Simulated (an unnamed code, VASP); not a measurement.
## CdI2: VASP beside the unnamed code

```
Cd I
1.0
     4.24319    0.00000    0.00000
    -2.12160    3.67471    0.00000
     0.00000    0.00000   27.31306
Cd I
4 8
Direct
  0.00000 0.00000 0.00000
  0.66667 0.33333 0.74996
  0.33333 0.66667 0.25004
  0.00000 0.00000 0.50000
  0.00000 0.00000 0.31336
  0.66667 0.33333 0.43667
  0.00000 0.00000 0.68664
  0.33333 0.66667 0.56333
  0.33333 0.66667 0.81330
  0.66667 0.33333 0.93668
  0.66667 0.33333 0.18670
  0.33333 0.66667 0.06332
```

Alike in both runs: functional PBE; dispersion D3(BJ); k mesh 6 × 6 × 1; occupations gaussian, width 0.02 eV; no spin polarisation.

The unnamed code relaxed the structure, and its values are those at the end. VASP's run is a single point on that final structure, the one shown.

```csv
,VASP,unnamed code
version,VASP 6.6.1,unnamed code
potentials or method,"VASP PAW PBE potentials, release 64 (Cd, I)","scalar-relativistic, plane waves, PAW"
plane-wave cutoff (eV),500,420
valence electrons in the cell,104,216
```

The unnamed code gave:

```
gap on the k mesh at the Fermi level (eV) : 2.21
least direct gap on the mesh (eV)         : 2.35
pressure (GPa)                            : 0.0
rms of the force components (eV/Å)        : 0.000
```

Q: Which values does VASP return?

A: gap on the k mesh at the Fermi level (eV): 2.20; least direct gap on the mesh (eV): 2.34; pressure (GPa): 0.1; rms of the force components (eV/Å): 0.010.

VASP's potentials hold 104 valence electrons a cell and the unnamed code's 216, so a difference there can come from the potentials and not from the codes.

Neither program's run includes spin-orbit coupling.

Run times:

|  | VASP | unnamed code |
| --- | --- | --- |
| wall time | not given | 121 s |
| run on | 1 core | 1 thread |
| processor | Intel Xeon Platinum 8375C (Ice Lake) | Intel Xeon Platinum 8488C (Sapphire Rapids) |
| launch command | `mpirun -np 1 vasp_std > vasp.out` | `dft run input.yaml --threads 1 --pin off --max-ram 3072MiB --backend cpu --events-out ev --progress --plain --runs-dir out` |

Each time is that of a single run on a host shared with other jobs, which can slow it. The unnamed code's time covers its whole relaxation, of 6 steps. The unnamed code was a development build.
